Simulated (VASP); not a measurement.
# AlGaAs2 (P-4m2) in VASP: G0W0 quasiparticle levels with PBE

Aim: the G0W0 quasiparticle levels of AlGaAs2 with PBE.

All numbers are computed with VASP 6.6.1; they aren't measurements. Logs are shortened: lines on timing, memory, paths and dates and some standing lists are left out, and cuts for length are marked.

### 1 The cell of the first run

The structure is tetragonal, space group P-4m2 (No. 115). The conventional cell has a = 4.016 Å, b = 4.016 Å, c = 5.662 Å, α = 90.00°, β = 90.00°, γ = 90.00°. Al (site symmetry -4m2) has 4 As at 2.45 Å within 3.2 Å. Within 3.2 Å of As (site symmetry 2mm) lie 2 Al at 2.45 Å and 2 Ga at 2.46 Å. Ga (site symmetry -4m2) has 4 As at 2.46 Å within 3.2 Å.

### 2 G0W0 quasiparticle levels, PBE

The input, POSCAR:

```
AlGaAs2
1.0
    4.0155116268      0.0000000000      0.0000000000
    0.0000000000      4.0155116268      0.0000000000
    0.0000000000      0.0000000000      5.6623033967
Al As Ga
1 2 1
Direct
    0.0000000000      0.0000000000      0.0000000000
    0.0000000000      0.5000000000      0.2492713590
    0.5000000000      0.0000000000      0.7507286410
    0.5000000000      0.5000000000      0.5000000000
```

The input, INCAR.step1:

```
PREC = Accurate
ENCUT = 500
EDIFF = 1E-8
ISMEAR = 0
SIGMA = 0.01
LREAL = F
LASPH = T
NELM = 100
ALGO = Normal
LWAVE = T
LCHARG = F
GGA = PE
```

The input, INCAR.step2:

```
PREC = Accurate
ENCUT = 500
EDIFF = 1E-8
ISMEAR = 0
SIGMA = 0.01
LREAL = F
LASPH = T
NELM = 1
ALGO = Exact
LWAVE = T
LCHARG = F
GGA = PE
NBANDS = 161
LOPTICS = T
ISTART = 1
```

The input, INCAR.step3:

```
PREC = Accurate
ENCUT = 500
EDIFF = 1E-8
ISMEAR = 0
SIGMA = 0.01
LREAL = F
LASPH = T
ALGO = EVGW0
LWAVE = F
LCHARG = F
GGA = PE
NELMGW = 1
NBANDS = 161
ENCUTGW = 80.0
NOMEGA = 96
PRECFOCK = Fast
ISTART = 1
NBANDSGW = 21
OMEGAMAX = 30
```

The input, KPOINTS:

```
regular mesh
0
Gamma
  6 6 4
```

Potentials or basis: VASP PAW PBE potentials, release 64 (Al_GW, As_GW, Ga_d_GW).

Run with:

```sh
> cat potpaw_PBE.64/Al_GW/POTCAR potpaw_PBE.64/As_GW/POTCAR potpaw_PBE.64/Ga_d_GW/POTCAR > POTCAR
> cp INCAR.step1 INCAR
> mpirun -np 1 vasp_std > vasp.out
> cp INCAR.step2 INCAR
> mpirun -np 1 vasp_std > vasp.out
> cp INCAR.step3 INCAR
> mpirun -np 1 vasp_std > vasp.out
```

OUTCAR:

```text
PREC = Accurate
   ENCUT = 500
   EDIFF = 1E-8
   ISMEAR = 0
   LREAL = F
   LASPH = T
   GGA = PE
   NELMGW = 1
   ENCUTGW = 80.0
   PRECFOCK = Fast
   ISTART = 1

 ion  position               nearest neighbor table
   1  0.000  0.000  0.000-   2 2.45   3 2.45   2 2.45   3 2.45
   2  0.000  0.500  0.249-   1 2.45   1 2.45   4 2.46   4 2.46
   3  0.500  0.000  0.751-   1 2.45   1 2.45   4 2.46   4 2.46
   4  0.500  0.500  0.500-   2 2.46   3 2.46   3 2.46   2 2.46

  LATTYP: Found a simple tetragonal cell.
 ALAT       =     4.0155116268
 C/A-ratio  =     1.4101075835

  Lattice vectors:

 A1 = (   4.0155116268,   0.0000000000,   0.0000000000)
 A2 = (   0.0000000000,   4.0155116268,   0.0000000000)
 A3 = (   0.0000000000,   0.0000000000,   5.6623033967)

Analysis of symmetry for initial positions (statically):
=====================================================================
 Subroutine PRICEL returns:
 Original cell was already a primitive cell.

 Routine SETGRP: Setting up the symmetry group for a
 simple tetragonal supercell.

 Subroutine GETGRP returns: Found  8 space group operations
 (whereof  8 operations were pure point group operations)
 out of a pool of 16 trial point group operations.

The static configuration has the point symmetry D_2d.

Analysis of symmetry for dynamics (positions and initial velocities):
=====================================================================
 Subroutine PRICEL returns:
 Original cell was already a primitive cell.

 Routine SETGRP: Setting up the symmetry group for a
 simple tetragonal supercell.

 Subroutine GETGRP returns: Found  8 space group operations
 (whereof  8 operations were pure point group operations)
 out of a pool of 16 trial point group operations.

The dynamic configuration has the point symmetry D_2d.

 Subroutine INISYM returns: Found  8 space group operations
 (whereof  8 operations are pure point group operations),
 and found     1 'primitive' translations

----------------------------------------------------------------------------------------

                                     Primitive cell

  volume of cell :      91.3009

  direct lattice vectors                    reciprocal lattice vectors
     4.015511627  0.000000000  0.000000000     0.249034268  0.000000000  0.000000000
     0.000000000  4.015511627  0.000000000     0.000000000  0.249034268  0.000000000
     0.000000000  0.000000000  5.662303397     0.000000000  0.000000000  0.176606573

  length of vectors
     4.015511627  4.015511627  5.662303397     0.249034268  0.249034268  0.176606573

  position of ions in fractional coordinates (direct lattice)
     0.000000000  0.000000000  0.000000000
     0.000000000  0.500000000  0.249271359
     0.500000000  0.000000000  0.750728641
     0.500000000  0.500000000  0.500000000

  ion indices of the primitive-cell ions
   primitive index   ion index
                 1           1
                 2           2
                 3           3
                 4           4

----------------------------------------------------------------------------------------

 KPOINTS: regular mesh

Automatic generation of k-mesh.
 Grid dimensions read from file:
 generate k-points for:    6    6    4

 Generating k-lattice:

  Cartesian coordinates                     Fractional coordinates (reciprocal lattice)
     0.041505711  0.000000000  0.000000000     0.166666667  0.000000000  0.000000000
     0.000000000  0.041505711  0.000000000     0.000000000  0.166666667  0.000000000
     0.000000000  0.000000000  0.044151643     0.000000000  0.000000000  0.250000000

  Length of vectors
     0.041505711  0.041505711  0.044151643

  Shift w.r.t. Gamma in fractional coordinates (k-lattice)
     0.000000000  0.000000000  0.000000000

 Subroutine IBZKPT returns following result:
 ===========================================

 Found     30 irreducible k-points:

 Following reciprocal coordinates:
            Coordinates               Weight
  0.000000  0.000000  0.000000      1.000000
  0.166667  0.000000  0.000000      4.000000
  0.333333  0.000000  0.000000      4.000000
  0.500000  0.000000  0.000000      2.000000
  0.166667  0.166667  0.000000      4.000000
  0.333333  0.166667  0.000000      8.000000
[... 16 lines left out ...]
  0.333333  0.000000  0.500000      4.000000
  0.500000  0.000000  0.500000      2.000000
 [... further k-points ...]
   k-points           NKPTS =     30   k-points in BZ     NKDIM =    144   number of bands    NBANDS=    161
   number of dos      NEDOS =    301   number of ions     NIONS =      4
   total plane-waves  NPLWV =  37800
   dimension x,y,z NGX =    30 NGY =   30 NGZ =   42
   dimension x,y,z NGXF=    60 NGYF=   60 NGZF=   84
   ions per type =               1   2   1
   NGX,Y,Z   is equivalent  to a cutoff of  12.42, 12.42, 12.33 a.u.
   NGXF,Y,Z  is equivalent  to a cutoff of  24.84, 24.84, 24.66 a.u.
 SYSTEM =  unknown system
   PREC   = accura    normal or accurate (medium, high low for compatibility)
   ISTART =      1    job   : 0-new  1-cont  2-samecut
   ICHARG =      0    charge: 1-file 2-atom 10-const
   ISPIN  =      1    spin polarized calculation?
   LNONCOLLINEAR =      F non collinear calculations
   LSORBIT =      F    spin-orbit coupling
   LASPH  =      T    aspherical Exc in radial PAW
   ENCUT  =  500.0 eV  36.75 Ry    6.06 a.u.   7.32  7.32 10.32*2*pi/ulx,y,z
   NELM   =     60;   NELMIN=  2; NELMDL=  0     # of ELM steps
   EDIFF  = 0.1E-07   stopping-criterion for ELM
   LREAL  =      F    real-space projection
   EDIFFG = 0.1E-06   stopping-criterion for IOM
   NSW    =      0    number of steps for IOM
   IBRION =     -1    ionic relax: 0-MD 1-quasi-New 2-CG
   NFREE  =      0    steps in history (QN), initial steepest desc. (CG)
   ISIF   =      0    stress and relaxation
   ISYM   =      3    0-nonsym 1-usesym 2-fastsym
   POTIM  = 0.5000    time-step for ionic-motion
   TEBEG  =    0.0;   TEEND  =   0.0 temperature during run
   PSTRESS=    0.0 pullay stress
   NELECT =      26.0000    total number of electrons
   NUPDOWN=      -1.0000    fix difference up-down
   EMIN   =  10.00;   EMAX   =-10.00  energy-range for DOS
   EFERMI =   0.00;   METHOD = LEGACY
   ISMEAR =     0;   SIGMA  =   0.01  broadening in eV -4-tet -1-fermi 0-gaus
   EFERMI_NEDOS =   21; number of points for ismear=-14 and -15
   IALGO  =     38    algorithm
   IMIX   =      4    mixing-type and parameters
     AMIX     =   0.40;   BMIX     =  1.00
     AMIX_MAG =   1.60;   BMIX_MAG =  1.00
  volume/ion in A,a.u.               =      22.83       154.03
  Fermi-wavevector in a.u.,A,eV,Ry     =   1.077063  2.035353 15.783629  1.160064
  Thomas-Fermi vector in A             =   2.212964
   LORBIT       =      0    0 simple, 1 ext, 2 COOP (PROOUT), +10 PAW based schemes
   GGA     = PE    functional components
   LHFCALC =     T    Hartree Fock is set to
   PRECFOCK=fast      Normal, Fast or Accurate (Low or Medium for compatibility)
   ENCUT4O =  -1.0   cutoff for four orbital integrals eV
   NKREDX  =     1    reduce k-point grid by
   NKREDY  =     1    reduce k-point grid by
   NKREDZ  =     1    reduce k-point grid by
   AEXX    =    1.0000 exact exchange contribution
   HFSCREEN=    0.0000 screening length (either q_TF or 0.3 A-1)
   HFSCREENC=   0.0000 screening length for correlation (either q_TF or 0.3 A-1)
   ENCUTFOCK=  -1.0 apply spherical cutoff to Coloumb kernel
   IVDW    =     0    specifies the selected vdW correction
   LEPSILON=     F    determine dielectric tensor
   LRPA    =     F    only Hartree local field effects (RPA)
   LRPAFORCE           =     F    calculate RPA forces
   ENCUTGW             =  80.0    cutoff for response function in eV
   ENCUTGWSOFT         =  64.0    soft cutoff for Coulomb kernel in GW response function in eV
   ENCUTLF             =  -1.0    cutoff for local field effects
   NELMGW              =     1    number of iterations in solving QP/BSE equation
   NELMHF              =     1    number of iterations in the inner HF iteration
   NKREDLFX            =     1    NKREDLFY  =   1   NKREDLFZ  =   1
 non-spin polarized calculation
 Gauss-broadening in eV      SIGMA  =   0.01
  energy-cutoff  :      500.00
  volume of cell :       91.30
 maximum number of plane-waves:      2348
 NGX is ok and might be reduce to    30
  NGX = 16; NGY = 16; NGZ = 24
   NGX = 15   NGY = 15   NGZ = 21
 maximum number of plane-waves:       160
 NGX is ok and might be reduce to    14

 QP shifts <psi_nk| G(iteration)W_0 |psi_nk>: iteration 1
 for sc-GW calculations column KS-energies equals QP-energies in previous step
 and V_xc(KS)=  KS-energies - (<T + V_ion + V_H > + <T+V_H+V_ion>^1  + <V_x>^1)

 k-point   1 :       0.0000    0.0000    0.0000
  band No.  KS-energies  QP-energies   sigma(KS)   V_xc(KS)     V^pw_x(r,r')   Z            occupation Imag(sigma)

      1     -11.0888     -13.9697     -25.8413     -21.5212     -34.7388       0.6669       2.0000       0.2803
      2     -11.0148     -14.0097     -26.2029     -21.7654     -35.1261       0.6749       2.0000       0.2637
      3     -11.0148     -14.0097     -26.2029     -21.7654     -35.1261       0.6749       2.0000       0.2637
      4     -10.9754     -13.9380     -26.2154     -21.7775     -35.0997       0.6676       2.0000       0.2363
      5     -10.9542     -13.9765     -26.2877     -21.8275     -35.1893       0.6776       2.0000       0.2335
      6      -8.6862      -8.9549     -11.4367     -11.0176     -17.9856       0.6411       2.0000       1.0908
[... 13 lines left out ...]
     20      11.7060      11.7879      -7.6943      -7.8020      -2.5854       0.7598       0.0000      -0.2956
     21      12.8825      13.0596      -9.0255      -9.2617      -3.8572       0.7496       0.0000      -0.3357

 k-point   2 :       0.1667    0.0000    0.0000
  band No.  KS-energies  QP-energies   sigma(KS)   V_xc(KS)     V^pw_x(r,r')   Z            occupation Imag(sigma)

      1     -11.0836     -13.9715     -25.8517     -21.5287     -34.7510       0.6680       2.0000       0.2803
      2     -11.0248     -13.9999     -26.1347     -21.7177     -35.0518       0.6736       2.0000       0.2663
      3     -11.0144     -14.0124     -26.2042     -21.7666     -35.1277       0.6756       2.0000       0.2638
      4     -10.9729     -13.9402     -26.2232     -21.7843     -35.1089       0.6685       2.0000       0.2359
      5     -10.9563     -13.9777     -26.2808     -21.8217     -35.1815       0.6776       2.0000       0.2338
      6      -8.4904      -8.7675     -11.5308     -11.1026     -18.0084       0.6469       2.0000       1.0705
[... 13 lines left out ...]
     20      11.7499      11.8567      -8.5694      -8.7116      -3.5556       0.7513       0.0000      -0.2858
     21      12.4549      12.7493      -9.1071      -9.5065      -3.5757       0.7370       0.0000      -0.4077
[... 509 lines left out ...]
      6      -7.4490      -7.7075     -11.9837     -11.5969     -18.0316       0.6685       2.0000       0.9203
[... 13 lines left out ...]
     20      10.7972      10.9831      -8.8015      -9.0522      -3.8170       0.7418       0.0000      -0.2630
     21      11.0522      11.2351      -9.0055      -9.2517      -3.9637       0.7429       0.0000      -0.2805

 k-point  24 :       0.5000    0.0000    0.5000
  band No.  KS-energies  QP-energies   sigma(KS)   V_xc(KS)     V^pw_x(r,r')   Z            occupation Imag(sigma)

      1     -11.0781     -13.9643     -25.8368     -21.5052     -34.7400       0.6663       2.0000       0.2841
      2     -11.0475     -13.9733     -25.9818     -21.6235     -34.8821       0.6713       2.0000       0.2731
      3     -11.0134     -14.0105     -26.2051     -21.7693     -35.1292       0.6756       2.0000       0.2645
      4     -10.9630     -13.9655     -26.2541     -21.8071     -35.1487       0.6752       2.0000       0.2346
      5     -10.9630     -13.9655     -26.2541     -21.8071     -35.1487       0.6752       2.0000       0.2346
      6      -7.2168      -7.4704     -12.1358     -11.7590     -18.1112       0.6731       2.0000       0.8934
[... 13 lines left out ...]
     20      11.2339      11.1806      -7.6168      -7.5456      -2.5028       0.7477       0.0000      -0.2807
     21      11.3586      11.3069      -7.7482      -7.6790      -2.6513       0.7484       0.0000      -0.2856

 [... further k-points ...]
```

Wall time 1.8 h (1 thread of Intel Xeon 8259CL, shared host); peak memory 3.2 GiB.

Results:

```yaml
Quasiparticle_gap: 1.79 eV
Least_direct_quasiparticle_gap: 1.94 eV
Band_gap_of_the_starting_levels_on_the_mesh: 1.07 eV
Least_direct_gap_of_the_starting_levels_on_the_mesh: 1.07 eV
```

Caveat: bands, screening cutoff and mesh are small and nothing is extrapolated, so the quasiparticle values aren't converged.
